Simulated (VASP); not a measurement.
A run of VASP 6.6.1 is set up as follows.

File INCAR:

```
  ALGO = Normal
  EDIFF = 1E-6
  ENCUT = 400
  GGA = PE
  GGA_COMPAT = F
  ISIF = 2
  ISMEAR = -1
  LASPH = T
  LCHARG = T
  LELF = T
  LREAL = Auto
  LVHAR = T
  LWAVE = F
  NBANDS = 466
  NELECT = 824.0
  NELM = 120
  PREC = Accurate
  SIGMA = 0.01
```

KPOINTS

```
k-points
0
Gamma
  1 1 1
```

File POSCAR:

```
GaW31S63
1.0
   12.5083326200     -0.0000001127      0.0000000000
   -6.2541662124     10.8325338614      0.0000000000
    0.0000000000      0.0000000000     12.1647637100
W S Ga
31 63 1
Direct
    0.0831035748      0.1663637354      0.2499779501
    0.1673378435      0.0847266808      0.7485193418
    0.0833078901      0.4166367445      0.2501080118
    0.1643856399      0.3295334395      0.7523813536
    0.0832351463      0.6664700127      0.2503539923
    0.1605691532      0.5809640706      0.7527960186
    0.0831696944      0.9163793886      0.2501633061
    0.1661555443      0.8336534438      0.7490904139
    0.3332248228      0.1663660953      0.2499759478
    0.4155054643      0.0833182093      0.7468860960
    0.3332592997      0.4165532307      0.2500566951
    0.4151088858      0.3295568163      0.7523527212
    0.3329589008      0.6665315720      0.2503147894
    0.3332023291      0.9165252090      0.2503131048
    0.4144017397      0.8353465845      0.7500815271
    0.5829821593      0.1663498217      0.2501559364
    0.6655996527      0.0812172393      0.7474763894
    0.5832918063      0.4166337501      0.2501069415
    0.6655264410      0.3320102153      0.7484104103
    0.5835343554      0.6665273983      0.2503149074
    0.6703531347      0.5809919889      0.7527685591
    0.5830583514      0.9161582548      0.2504104212
    0.6709522518      0.8353633129      0.7500646912
    0.8333284782      0.1663497024      0.2501564407
    0.9177815781      0.0833219953      0.7468922465
    0.8332176068      0.4164846486      0.2501663827
    0.9164287963      0.3320018962      0.7484212500
    0.8331933391      0.6664678078      0.2503518382
    0.9167031559      0.5834632373      0.7493186824
    0.8332836348      0.9165240397      0.2503119236
    0.9174563368      0.8336636184      0.7490850143
    0.0869719913      0.1695264411      0.6185457321
    0.1665200674      0.0830749730      0.1203313918
    0.0821956963      0.1666772329      0.8796473241
    0.1666870004      0.0834034470      0.3795323522
    0.0879407340      0.4161100970      0.6209926344
    0.1666336375      0.3332122599      0.1202330073
    0.0812383620      0.4142748434      0.8800962316
    0.1665974470      0.3331267157      0.3795632385
    0.0825230493      0.6656502406      0.6203995445
    0.1664419369      0.5833268385      0.1205620926
    0.0810324253      0.6676056716      0.8802752843
    0.1664999934      0.5830709598      0.3799968732
    0.0835829251      0.9172053540      0.6192470784
    0.1666081671      0.8330522042      0.1206010421
    0.0840067368      0.9180681656      0.8783794568
    0.1666278095      0.8331991468      0.3798558192
    0.3325016403      0.1695177946      0.6185478208
    0.4164626829      0.0830088463      0.1203928950
    0.3344494155      0.1666953951      0.8796329720
    0.4164151425      0.0832356936      0.3798244083
    0.4165445293      0.3332142763      0.1202312981
    0.3406244459      0.4313401727      0.8580808995
    0.4164931248      0.3331260726      0.3795626543
    0.3276241064      0.6591149042      0.6238524800
    0.4166440296      0.5833269139      0.1207708262
    0.3256626477      0.6716936689      0.8870710615
    0.4164962141      0.5830290094      0.3797996972
    0.3320352030      0.9159974867      0.6184319310
    0.4164216482      0.8332274825      0.1207178836
    0.3329584387      0.9191468290      0.8786002814
    0.4163120686      0.8330303681      0.3801022628
    0.5830243787      0.1658758973      0.6184483659
    0.6663631399      0.0827628057      0.1207038638
    0.5830338874      0.1653217173      0.8770842093
    0.6664584996      0.0829573830      0.3796546538
    0.5781309006      0.4161345342      0.6209799391
    0.6664854959      0.3331507073      0.1205746850
    0.5829875732      0.4142950118      0.8800679958
    0.6664303648      0.3331322463      0.3796412864
    0.5815230349      0.6591980692      0.6238056132
    0.6668446490      0.5833236190      0.1205563834
    0.5960017582      0.6717125626      0.8870525105
    0.6665329325      0.5830675699      0.3799971637
    0.5813120393      0.9126495375      0.6204724238
    0.6667594118      0.8332227069      0.1207129457
    0.5830476356      0.9161087031      0.8780474527
    0.6666747117      0.8330270071      0.3801035422
    0.8328258315      0.1658798148      0.6184464711
    0.9165089857      0.0830102922      0.1203918369
    0.8322504132      0.1653157834      0.8770955836
    0.9167798269      0.0832331046      0.3798243524
    0.8331947992      0.4164179334      0.6193675657
    0.9166261438      0.3331547499      0.1205786044
    0.8322575340      0.4145713191      0.8776630769
    0.9166627742      0.3331381199      0.3796403807
    0.8331067726      0.6656671795      0.6203877345
    0.9165437360      0.5831238038      0.1206984031
    0.8365186636      0.6676158180      0.8802689889
    0.9164507117      0.5829410505      0.3797481359
    0.8339648643      0.9160371357      0.6184150894
    0.9164041178      0.8330518407      0.1205972653
    0.8361643693      0.9191559282      0.8786121677
    0.9165297923      0.8331971810      0.3798566989
    0.4363621406      0.6227205497      0.7609177849
```

Potentials or basis: VASP PAW PBE potentials, release 64 (W_sv, S, Ga_d).

Command:

```sh
$ cat potpaw_PBE.64/W_sv/POTCAR potpaw_PBE.64/S/POTCAR potpaw_PBE.64/Ga_d/POTCAR > POTCAR
$ mpirun -np 1 vasp_gam > vasp.out
```

Task: Estimate the largest force.

Result: 0.019 eV/Å.

Forces on the atoms (eV/Å):
```
W    0.000  0.001 -0.001
W    0.000 -0.004  0.001
W    0.000 -0.001  0.001
W   -0.012  0.004  0.007
W    0.001 -0.001  0.001
W    0.001 -0.001  0.001
W    0.000 -0.001  0.000
W   -0.002 -0.003  0.000
W    0.000  0.000 -0.001
W    0.000 -0.001  0.002
W    0.000  0.001  0.001
W    0.010  0.002  0.011
W    0.000 -0.001  0.002
W    0.001 -0.002  0.002
W   -0.010 -0.003  0.008
W    0.000 -0.001  0.001
W   -0.002 -0.002  0.002
W   -0.001 -0.001  0.000
W    0.003  0.002  0.003
W    0.000 -0.001  0.002
W    0.002 -0.001  0.002
W    0.001  0.001  0.001
W    0.005 -0.002  0.009
W    0.000 -0.001  0.000
W    0.000 -0.001  0.002
W    0.001 -0.002  0.000
W   -0.003  0.001  0.003
W   -0.002 -0.001  0.002
W    0.002  0.002 -0.001
W   -0.002 -0.002  0.002
W    0.004 -0.002  0.000
S    0.003 -0.007 -0.008
S    0.000  0.000  0.003
S    0.004  0.000 -0.004
S    0.000  0.000  0.001
S   -0.003  0.002 -0.009
S    0.001  0.001  0.002
S    0.002 -0.002 -0.002
S    0.002  0.001  0.002
S   -0.002  0.002 -0.006
S    0.001  0.001  0.002
S   -0.003  0.001 -0.001
S    0.000  0.000  0.001
S    0.000  0.002 -0.009
S    0.000  0.001  0.003
S    0.001 -0.001  0.004
S    0.000  0.000  0.002
S   -0.002 -0.006 -0.008
S    0.000  0.000  0.002
S   -0.004  0.000 -0.006
S    0.000  0.000  0.002
S   -0.001  0.000  0.002
S    0.003  0.006  0.013
S   -0.001  0.001  0.002
S   -0.003  0.004 -0.006
S    0.000  0.000  0.004
S   -0.006  0.004 -0.003
S    0.000  0.000  0.002
S   -0.006  0.001 -0.007
S    0.000 -0.001  0.002
S   -0.005  0.002 -0.001
S    0.000 -0.001  0.002
S   -0.001  0.000 -0.005
S    0.000 -0.001  0.002
S    0.000  0.001 -0.005
S    0.000  0.000  0.001
S    0.003  0.001 -0.010
S    0.000  0.001  0.003
S   -0.002 -0.002 -0.002
S    0.000  0.001  0.002
S    0.002  0.003 -0.005
S    0.000  0.001  0.003
S    0.007  0.003 -0.002
S    0.000  0.000  0.001
S    0.000  0.002 -0.006
S    0.001  0.000  0.004
S    0.000 -0.002 -0.004
S    0.001 -0.001  0.001
S    0.001  0.001 -0.004
S    0.000  0.000  0.003
S    0.000  0.001 -0.005
S    0.000  0.001  0.002
S   -0.001  0.002 -0.006
S    0.000  0.000  0.003
S    0.000  0.000  0.000
S    0.000  0.000  0.002
S    0.001  0.002 -0.006
S    0.000  0.000  0.002
S    0.003  0.000 -0.002
S    0.000  0.000  0.003
S    0.006  0.000 -0.008
S    0.000  0.001  0.003
S    0.005  0.002 -0.002
S    0.000  0.000  0.001
Ga   0.000 -0.010 -0.016
```

Caveat: the k points lie up to 0.58 Å⁻¹ apart; the cell carries a net charge on a neutralising background, which shifts energy and pressure.

The PBE single point behind this (95 atoms in its input) took 38 min of wall time on one MPI rank of Intel Xeon 8259CL. The host was shared with other jobs.
